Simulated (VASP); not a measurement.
Set up this calculation in VASP 6.6.1, as the native input.

| Property | Result |
| --- | --- |
| Task | single point |
| Functional | PBE |
| Potentials or basis | VASP PAW PBE potentials, release 64 (Rh_pv, N) |
| Cutoff | 520 eV |
| k mesh | 12 × 12 × 12 |
| Occupations | gaussian, width 0.05 eV |
| Spin | no spin polarisation |
| Dipole correction | no |
| Further INCAR settings | ALGO = Normal; EDIFF = 1e-07; NBANDS = 17 |

The structure of RhN lies in POSCAR:

```
RhN
1.0
    0.0000000000      2.2995982485      2.2995982485
    2.2995982485      0.0000000000      2.2995982485
    2.2995982485      2.2995982485      0.0000000000
Rh N
1 1
Direct
    0.0000000000      0.0000000000      0.0000000000
    0.2456514143      0.2543485857      0.2543485857
```

This cell differs from its parent crystal: atom 2 (N) moved 0.02 Å along x.

One way to write it, as run:

INCAR

```
SYSTEM = RhN
PREC = Accurate ; ENCUT = 520
EDIFF = 1E-7 ; ISMEAR = 0
SIGMA = 0.05 ; LREAL = .FALSE.
LASPH = .TRUE. ; NELM = 100
ALGO = Normal ; ISIF = 2
LWAVE = .FALSE. ; LCHARG = .FALSE.
GGA = PE ; NBANDS = 17
```

KPOINTS

```
regular mesh
0
G
  12 12 12
  0 0 0
```

Potentials or basis: VASP PAW PBE potentials, release 64 (Rh_pv, N).

Run with:

```console
$ cat potpaw_PBE.64/Rh_pv/POTCAR potpaw_PBE.64/N/POTCAR > POTCAR
$ mpirun -np 1 vasp_std > vasp.out
```

It gave:

```
Pressure               : 0.0 GPa
Largest force          : 0.215 eV/Å
Band gap on the k mesh : zero (bands 10 and 11 overlap by 2.92 eV)
```

Caveat: the cell differs from its parent crystal (atom 2 (N) moved 0.02 Å along x).

Run time: 47 s on 1 thread of AMD EPYC 9R45 96-Core Processor (Zen 5), with other jobs on the host, peak memory 0.2 GiB.
